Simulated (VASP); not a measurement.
# Ti11B24 (a cell with a defect) in VASP: notebook

Ti11B24 (a cell with a defect) is run at these levels: PBEsol, PBE; tasks: single point.

Program: VASP 6.6.1. These are calculated values, not measurements. Logs are shortened: lines on timing, memory, paths and dates and some standing lists are left out, and cuts for length are marked.

### 1 The cell of the first run

The cell holds a defect, 35 atoms: a = 6.064 Å, b = 9.095 Å, c = 6.448 Å, α = 90.00°, β = 90.00°, γ = 120.00°.

### 2 Single point, PBEsol

INCAR reads:

```
SYSTEM = Ti11B24
PREC = Accurate
ENCUT = 420
EDIFF = 1E-6
ISMEAR = 1
SIGMA = 0.1
LREAL = Auto
LASPH = .TRUE.
NELM = 120
ALGO = Normal
ISIF = 2
LWAVE = .FALSE.
LCHARG = .FALSE.
GGA = PS
NBANDS = 125
GGA_COMPAT = .FALSE.
```

KPOINTS reads:

```
regular mesh
0
G
  3 2 2
  0 0 0
```

POSCAR reads:

```
Ti11B24
1.0
    6.0635047200      0.0000000600      0.0000000000
   -4.5476286100      7.8767236400      0.0000000000
    0.0000000000      0.0000000000      6.4483601600
Ti B
11 24
Direct
   -0.0019622100     -0.0005144200     -0.0004071500
   -0.0001325300      0.0006870800      0.4995979900
    0.0041947300      0.3355589300     -0.0003885900
    0.0024125200      0.3343640100      0.4995925700
    0.0011128000      0.6675236400     -0.0004045000
    0.0010793900      0.6675169200      0.4995894400
    0.5041950600      0.0021998100     -0.0003938200
    0.5003794200     -0.0017697800      0.4995911600
    0.4980283600      0.3328371000     -0.0004027600
    0.5018841100      0.3368333300      0.4995907100
    0.5011327800      0.6675445200     -0.0004097800
    0.1679859700      0.2236661500      0.2491573300
    0.3341690700      0.1115518700      0.2499024800
    0.1679790100      0.2236686600      0.7500490100
    0.3341666900      0.1115548000      0.7492701300
    0.1688629100      0.5570107400      0.2500756500
    0.3354703000      0.4465877600      0.2510535000
    0.1688547100      0.5569928000      0.7491263300
    0.3354410700      0.4465664800      0.7481325700
    0.1669103900      0.8888243000      0.2491836000
    0.3347193400      0.7777277400      0.2500987400
    0.1668953200      0.8888195500      0.7499879700
    0.3347045000      0.7777298400      0.7490855200
    0.6680833800      0.2234848200      0.2498847400
    0.8342630100      0.1113619200      0.2491557100
    0.6680830800      0.2234837500      0.7492915700
    0.8342585100      0.1113598100      0.7500466700
    0.6675383800      0.5573239500      0.2501305400
    0.8353531300      0.4462161900      0.2491884900
    0.6675223700      0.5573095500      0.7490789900
    0.8353431100      0.4462097900      0.7499725200
    0.6667886200      0.8884537200      0.2510816800
    0.8333775900      0.7780270000      0.2500481500
    0.6667701300      0.8884500200      0.7480902400
    0.8333805900      0.7780402200      0.7491103600
```

Potentials or basis: VASP PAW PBE potentials, release 64 (Ti_sv, B).

Run with:

```console
cat potpaw_PBE.64/Ti_sv/POTCAR potpaw_PBE.64/B/POTCAR > POTCAR
mpirun -np 1 vasp_std > vasp.out
```

OUTCAR:

```text
SYSTEM = Ti11B24
   PREC = Accurate
   ENCUT = 420
   EDIFF = 1E-6
   ISMEAR = 1
   LREAL = Auto
   LASPH = .TRUE.
   NELM = 120
   ISIF = 2
   GGA = PS

 ion  position               nearest neighbor table
   1  0.998  0.999  1.000-  27 2.37  25 2.37  33 2.38  35 2.38  32 2.38  34 2.38  20 2.38  22 2.38
                            14 2.39  12 2.39  13 2.39  15 2.39
   2  1.000  0.001  0.500-  34 2.37  32 2.37  25 2.37  27 2.37  35 2.38  33 2.38  15 2.38  13 2.38
                            12 2.39  14 2.39  22 2.39  20 2.39
   3  0.004  0.336  1.000-  12 2.37  14 2.37  18 2.38  16 2.38  17 2.38  19 2.38  29 2.38  31 2.38
                            25 2.39  27 2.39  24 2.39  26 2.39
   4  0.002  0.334  0.500-  19 2.37  17 2.37  12 2.37  14 2.37  18 2.38  16 2.38  26 2.38  24 2.38
                            25 2.39  27 2.39  31 2.39  29 2.39
   5  0.001  0.668  1.000-  20 2.37  22 2.37  29 2.37  31 2.37  33 2.38  35 2.38  16 2.38  18 2.38
                            23 2.38  30 2.38  21 2.38  28 2.38
   6  0.001  0.668  0.500-  31 2.38  29 2.38  22 2.38  20 2.38  28 2.38  35 2.38  33 2.38  30 2.38
                            16 2.38  18 2.38  23 2.38  21 2.38
   7  0.504  0.002  1.000-  25 2.37  27 2.37  24 2.38  26 2.38  13 2.38  15 2.38  32 2.39  34 2.39
                            20 2.39  22 2.39  21 2.39  23 2.39
   8  0.500  0.998  0.500-  34 2.36  32 2.36  23 2.37  21 2.37  20 2.38  22 2.38  25 2.38  27 2.38
                            15 2.39  13 2.39  26 2.40  24 2.40
   9  0.498  0.333  1.000-  14 2.37  12 2.37  13 2.38  15 2.38  24 2.38  26 2.38  17 2.39  19 2.39
[... 49 lines left out ...]
  34  0.667  0.888  0.748-  23 1.74  35 1.74  27 1.76   8 2.36   2 2.37   1 2.38  11 2.38   7 2.39

  35  0.833  0.778  0.749-  30 1.74  34 1.74  22 1.75   1 2.38  11 2.38   6 2.38   2 2.38   5 2.38

  LATTYP: Found a simple monoclinic cell.
 ALAT       =     6.0635047200
 B/A-ratio  =     1.0634707909
 C/A-ratio  =     1.3228756557
 COS(beta)  =    -0.1889822375

  Lattice vectors:

 A1 = (   6.0635047200,   0.0000000600,   0.0000000000)
 A2 = (   0.0000000000,   0.0000000000,   6.4483601600)
 A3 = (  -1.5158761100,  -7.8767237000,   0.0000000000)

Analysis of symmetry for initial positions (statically):
=====================================================================
 Subroutine PRICEL returns:
 Original cell was already a primitive cell.

 Routine SETGRP: Setting up the symmetry group for a
 simple monoclinic supercell.

 Subroutine GETGRP returns: Found  1 space group operations
 (whereof  1 operations were pure point group operations)
 out of a pool of  4 trial point group operations.

The static configuration has the point symmetry C_1 .

Analysis of symmetry for dynamics (positions and initial velocities):
[... 189 lines left out ...]
   PSTRESS=    0.0 pullay stress
   NELECT =     204.0000    total number of electrons
   NUPDOWN=      -1.0000    fix difference up-down
   EMIN   =  10.00;   EMAX   =-10.00  energy-range for DOS
   EFERMI =   0.00;   METHOD = LEGACY
   ISMEAR =     1;   SIGMA  =   0.10  broadening in eV -4-tet -1-fermi 0-gaus
   EFERMI_NEDOS =   21; number of points for ismear=-14 and -15
   IALGO  =     38    algorithm
   IMIX   =      4    mixing-type and parameters
     AMIX     =   0.40;   BMIX     =  1.00
     AMIX_MAG =   1.60;   BMIX_MAG =  1.00
  volume/ion in A,a.u.               =       8.80        59.38
  Fermi-wavevector in a.u.,A,eV,Ry     =   1.427070  2.696772 27.708665  2.036529
  Thomas-Fermi vector in A             =   2.547279
   LORBIT       =      0    0 simple, 1 ext, 2 COOP (PROOUT), +10 PAW based schemes
   GGA     = PS    functional components
   LHFCALC =     F    Hartree Fock is set to
   AEXX    =    0.0000 exact exchange contribution
   IVDW    =     0    specifies the selected vdW correction
   LEPSILON=     F    determine dielectric tensor
   LRPA    =     F    only Hartree local field effects (RPA)
 non-spin polarized calculation
 Methfessel and Paxton  Order N= 1 SIGMA  =   0.10
  energy-cutoff  :      420.00
  volume of cell :      307.98
 maximum number of plane-waves:      6048
 NGX is ok and might be reduce to    42
   NGX = 21   NGY = 31   NGZ = 21

 number of electron     203.9999992 magnetization

 Free energy of the ion-electron system (eV)
  ---------------------------------------------------
  ext. energy  EPLUGINS =         0.00000000
  ---------------------------------------------------
  free energy    TOTEN  =      -294.73311417 eV

  energy without entropy =     -294.73499570  energy(sigma->0) =     -294.73374134

 E-fermi :   8.9688     XC(G=0): -12.5894

 val. band max:        8.8400272462   @ k =   0.0000   0.0000   0.0000
 cond. band min:       8.9692983356   @ k =   0.3333   0.0000   0.0000
 fundamental gap:      0.1292710894
 Fermi energy:         8.9688096883

 k-point     1 :       0.0000    0.0000    0.0000
  band No.  band energies     occupation
      1     -47.6448      2.00000
      2     -47.6090      2.00000
      3     -47.6012      2.00000
      4     -47.5891      2.00000
      5     -47.5886      2.00000
      6     -47.5830      2.00000
[... 925 lines left out ...]
    113      10.7972     -0.00000
    114      10.8356     -0.00000
 [bands above 114 left out]

------------------------ aborting loop because EDIFF is reached ----------------------------------------

  FORCE on cell =-STRESS in cart. coord.  units (eV):
  Direction    XX          YY          ZZ          XY          YZ          ZX
  --------------------------------------------------------------------------------------
  -------------------------------------------------------------------------------------
  Total       -9.9806483     -8.0036644    -16.1348055      0.0820390     -0.0011121     -0.0007474
  in kB      -51.9219167    -41.6371345    -83.9374364      0.4267882     -0.0057855     -0.0038881
  external PRESSURE =     -59.1654959 kB  Pullay stress =       0.0000000 kB

 VOLUME and BASIS-vectors are now :
 -----------------------------------------------------------------------------
  energy-cutoff  :      420.00
  volume of cell :      307.98
      direct lattice vectors                 reciprocal lattice vectors
     6.063504720  0.000000060  0.000000000     0.164921121  0.095217255  0.000000000
    -4.547628610  7.876723640  0.000000000    -0.000000001  0.126956339  0.000000000
     0.000000000  0.000000000  6.448360160     0.000000000  0.000000000  0.155078187

 POSITION                                       TOTAL-FORCE (eV/Angst)
 -----------------------------------------------------------------------------------
      1.50632      7.87267      6.44573        -0.006893     -0.002630      0.000458
      6.05958      0.00541      3.22159         0.014169      0.029525     -0.001094
     -1.50056      2.64310      6.44585         0.006597      0.001536     -0.001479
     -1.50594      2.63369      3.22155        -0.017368     -0.030335      0.000375
     -3.02890      5.25790      6.44575         0.001671     -0.000717     -0.001184
     -3.02907      5.25785      3.22153         0.003485      0.000258      0.000101
[... 27 lines left out ...]
      0.00262      6.99808      4.82396         0.003226      0.026227      0.036517
      1.51497      6.12841      4.83053         0.022478      0.025826      0.031748
 -----------------------------------------------------------------------------------
    total drift:                               -0.001059     -0.003661     -0.001157

  FREE ENERGIE OF THE ION-ELECTRON SYSTEM (eV)
  ---------------------------------------------------
  free  energy   TOTEN  =      -294.7331141672 eV

  energy  without entropy=     -294.7349956976  energy(sigma->0) =     -294.73374134
```

stdout:

```text
POSCAR found type information on POSCAR TiB
 POSCAR found :  2 types and      35 ions
 scaLAPACK will be used
 -----------------------------------------------------------------------------
|                                                                             |
|                                                                             |
[... 21 lines left out ...]
|     Results are often still useful ...                                      |
|                                                                             |
 -----------------------------------------------------------------------------

 POSCAR, INCAR and KPOINTS ok, starting setup
 FFT: planning ... GRIDC
 FFT: planning ... GRID_SOFT
 FFT: planning ... GRID
 WAVECAR not read
 entering main loop
```

It took 17 min on 1 thread of Oxide Virtual Turin-like, shared host; peak memory 0.39 GiB.

What came out:

| Quantity | Value |
| --- | --- |
| Free energy | -294.7331 eV |
| Pressure | -5.9 GPa |
| Largest force | 0.048 eV/Å |
| Band gap on the k mesh | zero (bands 102 and 103 overlap by 0.02 eV) |

Forces on the atoms (eV/Å):
```
Ti  -0.007 -0.003  0.000
Ti   0.014  0.030 -0.001
Ti   0.007  0.002 -0.001
Ti  -0.017 -0.030  0.000
Ti   0.002 -0.001 -0.001
Ti   0.003  0.000  0.000
Ti   0.010  0.001 -0.002
Ti  -0.018  0.022  0.000
Ti  -0.007 -0.001 -0.001
Ti   0.019 -0.024  0.000
Ti   0.000 -0.003 -0.001
B    0.000 -0.004  0.002
B   -0.004  0.008 -0.002
B    0.001 -0.005 -0.003
B   -0.003  0.008  0.003
B   -0.022 -0.027 -0.032
B   -0.004 -0.026 -0.034
B   -0.023 -0.025  0.031
B   -0.002 -0.024  0.035
B    0.000 -0.010  0.010
B   -0.027  0.027 -0.026
B    0.001 -0.009 -0.009
B   -0.026  0.026  0.027
B    0.003 -0.008  0.000
B   -0.001  0.006  0.002
B    0.003 -0.008  0.002
B   -0.001  0.006 -0.003
B    0.026 -0.029 -0.029
B   -0.003  0.010  0.010
B    0.026 -0.027  0.027
B   -0.002  0.010 -0.008
B    0.002  0.026 -0.036
B    0.023  0.029 -0.030
B    0.003  0.026  0.037
B    0.022  0.026  0.032
```

Stress tensor (GPa, compression positive):
```
-5.19  0.04  0.00
 0.04 -4.16  0.00
 0.00  0.00 -8.39
```

Caveat: the k points lie up to 0.49 Å⁻¹ apart; the PAW data sets were made with another functional, which shifts forces and pressure a little.

### 3 Single point, PBEsol

INCAR reads:

```
ALGO = Normal
EDIFF = 1E-6
ENCUT = 420
GGA = PS
GGA_COMPAT = F
ISIF = 2
ISMEAR = 1
LASPH = T
LCHARG = F
LREAL = Auto
LWAVE = F
NBANDS = 125
NELM = 120
PREC = Accurate
SIGMA = 0.1
```

KPOINTS reads:

```
k-points
0
Gamma
  3 2 2
```

POSCAR reads:

```
Ti11B24
1.0
    6.0635047200      0.0000000600      0.0000000000
   -4.5476286100      7.8767236400      0.0000000000
    0.0000000000      0.0000000000      6.4483601600
Ti B
11 24
Direct
    0.0050313400      0.0055854500     -0.0005598600
   -0.2494952700     -0.1650532700      0.5001372000
    0.0070324800      0.3360265600     -0.0004316300
    0.0010004200      0.3320370100      0.4995752000
    0.0046067900      0.6617398400     -0.0003302700
    0.0123020800      0.6642013500      0.4997560000
    0.4983796700      0.0077247000     -0.0003097200
    0.4905268300      0.0054988900      0.4994190500
    0.4959792700      0.3330895500     -0.0004691200
    0.5020119200      0.3371233800      0.4995641000
    0.4982404900      0.6635336800     -0.0004376800
    0.1686664400      0.2241902600      0.2496050600
    0.3329438900      0.1141472700      0.2505722600
    0.1686958500      0.2241675900      0.7493093100
    0.3329503500      0.1141144700      0.7486100200
    0.1701290200      0.5551853300      0.2505321000
    0.3342575200      0.4449445300      0.2497218000
    0.1701422100      0.5551432600      0.7484322100
    0.3342807500      0.4449525000      0.7493907700
    0.1649007600      0.8904057100      0.2516784200
    0.3383691400      0.7790178100      0.2518268400
    0.1650600600      0.8904174600      0.7474537800
    0.3385072000      0.7789571800      0.7471909600
    0.6669163600      0.2233826000      0.2509458200
    0.8335966800      0.1101230900      0.2513660400
    0.6669213200      0.2233243600      0.7479992900
    0.8336851400      0.1101146000      0.7477123600
    0.6693184200      0.5589527800      0.2512334200
    0.8362017300      0.4459366300      0.2511071900
    0.6693652400      0.5589487800      0.7477620800
    0.8362243000      0.4458651800      0.7481234200
    0.6616006600      0.8937514600      0.2098486700
    0.8415068400      0.7756064100      0.2113034700
    0.6614447600      0.8938003900      0.7893972300
    0.8419579900      0.7752791400      0.7884300500
```

Potentials or basis: VASP PAW PBE potentials, release 64 (Ti_sv, B).

Run with:

```console
cat potpaw_PBE.64/Ti_sv/POTCAR potpaw_PBE.64/B/POTCAR > POTCAR
mpirun -np 1 vasp_std > vasp.out
```

OUTCAR:

```text
EDIFF = 1E-6
   ENCUT = 420
   GGA = PS
   ISIF = 2
   ISMEAR = 1
   LASPH = T
   LREAL = Auto
   NELM = 120
   PREC = Accurate

 ion  position               nearest neighbor table
   1  0.005  0.006  0.999-  34 2.26  32 2.26  35 2.27  33 2.27  14 2.36  12 2.36  15 2.36  13 2.36
                            27 2.37  25 2.37  22 2.39  20 2.39
   2  0.751  0.835  0.500-  34 2.08  35 2.09  33 2.09  32 2.09   8 2.71   6 2.72
   3  0.007  0.336  1.000-  17 2.36  19 2.36  12 2.36  14 2.37  16 2.37  18 2.37  31 2.39  29 2.40
                            25 2.41  27 2.41  24 2.41  26 2.41
[... 1267 lines left out ...]
  in kB      -34.1434392    -30.7790924     26.4804144     -8.4854119     -0.0869074      0.2619632
  external PRESSURE =     -12.8140391 kB  Pullay stress =       0.0000000 kB

 VOLUME and BASIS-vectors are now :
 -----------------------------------------------------------------------------
  energy-cutoff  :      420.00
  volume of cell :      307.98
      direct lattice vectors                 reciprocal lattice vectors
     6.063504720  0.000000060  0.000000000     0.164921121  0.095217255  0.000000000
    -4.547628610  7.876723640  0.000000000    -0.000000001  0.126956339  0.000000000
     0.000000000  0.000000000  6.448360160     0.000000000  0.000000000  0.155078187

 POSITION                                       TOTAL-FORCE (eV/Angst)
 -----------------------------------------------------------------------------------
      0.00511      0.04400      6.44475        -0.016568     -0.006154      0.004030
      0.75366      6.57664      3.22506        -0.009673     -0.005774     -0.040821
     -1.48548      2.64679      6.44558         0.041885      0.013519     -0.002700
     -1.50391      2.61536      3.22144        -0.053403      0.001372     -0.004381
     -2.98141      5.21234      6.44623         0.001795      0.008087      0.003088
     -2.94595      5.23173      3.22261        -0.031313     -0.009364     -0.011561
[... 27 lines left out ...]
     -0.05400      7.04022      5.09032         0.046343     -0.023891      0.049800
      1.57953      6.10666      5.08408        -0.063092      0.029731      0.066635
 -----------------------------------------------------------------------------------
    total drift:                               -0.001792      0.005301     -0.000824

  FREE ENERGIE OF THE ION-ELECTRON SYSTEM (eV)
  ---------------------------------------------------
  free  energy   TOTEN  =      -289.0277942799 eV

  energy  without entropy=     -289.0124105878  energy(sigma->0) =     -289.02266638
```

OSZICAR:

```text
N       E                     dE             d eps       ncg     rms          rms(c)
DAV:   1     0.255725897329E+04    0.25573E+04   -0.81327E+04  2000   0.165E+03
DAV:   2     0.110812576938E+03   -0.24464E+04   -0.23592E+04  2000   0.550E+02
DAV:   3    -0.303402927450E+03   -0.41422E+03   -0.40159E+03  2730   0.202E+02
[... 12 lines left out ...]
DAV:  16    -0.289027789789E+03    0.88287E-06   -0.23141E-04  2864   0.907E-02    0.239E-02
DAV:  17    -0.289027791933E+03   -0.21443E-05   -0.73816E-05  2760   0.624E-02    0.145E-02
DAV:  18    -0.289027792848E+03   -0.91488E-06   -0.21302E-05  2704   0.318E-02    0.512E-03
DAV:  19    -0.289027794058E+03   -0.12100E-05   -0.34633E-06  1856   0.971E-03    0.217E-03
DAV:  20    -0.289027794280E+03   -0.22204E-06   -0.62983E-07  1312   0.611E-03
   1 F= -.28902779E+03 E0= -.28902267E+03  d E =-.153837E-01
```

stdout:

```text
POSCAR found type information on POSCAR TiB
 POSCAR found :  2 types and      35 ions
 scaLAPACK will be used
 -----------------------------------------------------------------------------
|                                                                             |
|                                                                             |
[... 21 lines left out ...]
|     Results are often still useful ...                                      |
|                                                                             |
 -----------------------------------------------------------------------------

 POSCAR, INCAR and KPOINTS ok, starting setup
 FFT: planning ... GRIDC
 FFT: planning ... GRID_SOFT
 FFT: planning ... GRID
 WAVECAR not read
 entering main loop
```

Wall time 21 min (1 thread of Oxide Virtual Turin-like, shared host); peak memory 0.38 GiB.

What came out:

| Property | Result |
| --- | --- |
| Free energy | -289.0278 eV |
| Pressure | -1.3 GPa |
| Largest force | 0.096 eV/Å |
| Band gap on the k mesh | zero (bands 102 and 103 overlap by 0.11 eV) |

Forces on the atoms (eV/Å):
```
Ti  -0.017 -0.006  0.004
Ti  -0.010 -0.006 -0.041
Ti   0.042  0.014 -0.003
Ti  -0.053  0.001 -0.004
Ti   0.002  0.008  0.003
Ti  -0.031 -0.009 -0.012
Ti   0.010 -0.017 -0.008
Ti   0.036 -0.003  0.009
Ti  -0.043  0.001  0.000
Ti   0.050 -0.002  0.000
Ti   0.007  0.012 -0.003
B   -0.009  0.027 -0.021
B    0.026  0.009 -0.036
B   -0.008  0.028  0.029
B    0.029  0.010  0.029
B   -0.024 -0.009 -0.028
B    0.006 -0.017 -0.025
B   -0.022 -0.007  0.038
B    0.007 -0.018  0.023
B    0.031 -0.019  0.008
B   -0.026  0.011 -0.003
B    0.035 -0.022 -0.004
B   -0.033  0.015  0.008
B    0.003 -0.005  0.003
B   -0.014  0.005 -0.013
B    0.002 -0.006  0.005
B   -0.021  0.003  0.012
B    0.015  0.002 -0.003
B   -0.001  0.009 -0.002
B    0.017 -0.006  0.012
B   -0.004  0.011 -0.002
B    0.046 -0.029 -0.010
B   -0.029  0.006 -0.081
B    0.046 -0.024  0.050
B   -0.063  0.030  0.067
```

Stress tensor (GPa, compression positive):
```
-3.41 -0.85  0.03
-0.85 -3.08 -0.01
 0.03 -0.01  2.65
```

Caveat: the k points lie up to 0.49 Å⁻¹ apart; the PAW data sets were made with another functional, which shifts forces and pressure a little.

(Continued in part 2 of 2.)

The gap in the log of VASP goes by the Fermi energy; the results here count the filled bands.